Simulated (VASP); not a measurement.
Nb: relaxation of cell and atoms with PBE+D3(BJ)

The system is Nb.

```
Nb
1.0
     1.56898    0.90585    4.21217
    -1.56898    0.90585    4.21217
     0.00000   -1.81170    4.21217
Nb
2
Direct
  0.25000 0.25000 0.25000
  0.75000 0.75000 0.75000
```

| Quantity | Value |
| --- | --- |
| Program | VASP 6.6.1 |
| Task | relaxation of cell and atoms |
| Functional | PBE |
| Dispersion | D3(BJ) |
| Potentials or basis | VASP PAW PBE potentials, release 64 (Nb_sv) |
| Cutoff | 500 eV |
| k mesh | 15 × 15 × 15 |
| Occupations | gaussian, width 0.1 eV |
| Spin | no spin polarisation |
| Dipole correction | no |
| Further INCAR settings | ALGO = Normal; EDIFF = 1e-07; IBRION = 2; EDIFFG = -0.01; NSW = 80; ISIF = 3 |

```json
{
 "Relaxed volume": "17.80 Å³/atom",
 "Relaxed cell": "a = 4.599 Å, b = 4.599 Å, c = 4.599 Å, α = 39.62°, β = 39.62°, γ = 39.62°",
 "Space group after relaxing (to 0.1 Å)": "R-3m (No. 166)",
 "Energy gained by relaxing": "1.3 meV/atom",
 "Ionic steps": "5",
 "Pressure after relaxing": "0.0 GPa",
 "Band gap on the k mesh": "zero (bands 13 and 14 overlap by 1.87 eV)",
 "Dispersion energy per atom": "-0.746 eV"
}
```

Step by step:
```
step  energy change (eV)  largest force (eV/Å)  pressure (GPa)  volume (Å³)
   1              0.0000                0.0007           -1.44        35.92
   2              0.0016                0.0003            2.59        35.09
   3             -0.0020                0.0005            0.24        35.56
   4             -0.0026                0.0001            0.07        35.59
   5             -0.0027                0.0000            0.02        35.60
```

Final structure:
```
Nb
1.0
     1.55839    0.89974    4.23214
    -1.55839    0.89974    4.23214
     0.00000   -1.79947    4.23214
Nb
2
Cartesian
  0.0000 0.0000 3.1741
  0.0000 0.0000 9.5223
```

Levels at points of the mesh, in eV from the Fermi level:
| k point | band 9 | band 10 | band 11 | band 12 | band 13 | band 14 | band 15 | band 16 | band 17 |
| --- | --- | --- | --- | --- | --- | --- | --- | --- | --- |
| (0.00, 0.00, 0.00) | -6.15 | -4.01 | -1.04 | -1.04 | -0.75 | -0.75 | 2.40 | 3.51 | 3.51 |

Wall time 39 min on 1 thread of Oxide Virtual Turin-like Processor (shared host), peak memory 0.3 GiB.
